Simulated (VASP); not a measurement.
BPd4:

```
B Pd
1.0
     5.01624    0.00000    0.00000
    -2.50812    4.34419    0.00000
     0.00000    0.00000    3.40233
B Pd
1 4
Direct
  0.00000 0.00000 0.00000
  0.00000 0.00000 0.50000
  0.50000 0.00000 0.00000
  0.00000 0.50000 0.00000
  0.50000 0.50000 0.00000
```

The cell was generated, and may not be a known phase.

* Program: VASP 6.6.1
* Task: relaxation of cell and atoms
* Functional: PBE
* Potentials or basis: VASP PAW PBE potentials, release 64 (B, Pd)
* Cutoff: 600 eV
* k mesh: 6 × 6 × 6
* Occupations: gaussian, width 0.1 eV
* Spin: no spin polarisation

At the start: pressure 25.1 GPa; volume 14.83 Å³/atom.

**Question.** How do energy, volume and symmetry change on relaxing?

**Answer.** Over 6 steps the energy falls by 346.7 meV/atom and the volume is 17.27 Å³/atom (+16.5 %); space group P6/mmm (No. 191, to 0.1 Å) before and after.

The path:
```tsv
step	energy change (eV)	largest force (eV/Å)	pressure (GPa)	volume (Å³)
1	0.0000	0.0000	25.12	74.14
2	-1.1027	0.0000	-11.78	100.79
3	-1.6556	0.0000	-3.20	88.60
4	-1.6552	0.0000	-3.59	88.90
5	-1.7187	0.0000	2.03	85.33
6	-1.7333	0.0000	0.14	86.37
```

Final structure:
```xyz
5
Lattice="5.0286 0.0000 0.0000 -2.5143 4.3549 0.0000 0.0000 0.0000 3.9438" Properties=species:S:1:pos:R:3 pbc="T T T"
B     0.0000    0.0000    0.0000
Pd    0.0000    0.0000    1.9719
Pd    2.5143    0.0000    0.0000
Pd    3.7715    2.1775    3.9438
Pd    1.2572    2.1775    3.9438
```

Caveat: the volume moved by over 15 % at a fixed basis, so the end points are rough.

The PBE cell relaxation behind this (5 atoms in its input) took 8.8 min of wall time on one MPI rank of Intel Xeon Platinum 8375C (Ice Lake). The command was `mpirun -np 1 vasp_std > vasp.out`. The host was shared with other jobs, which can slow a run.
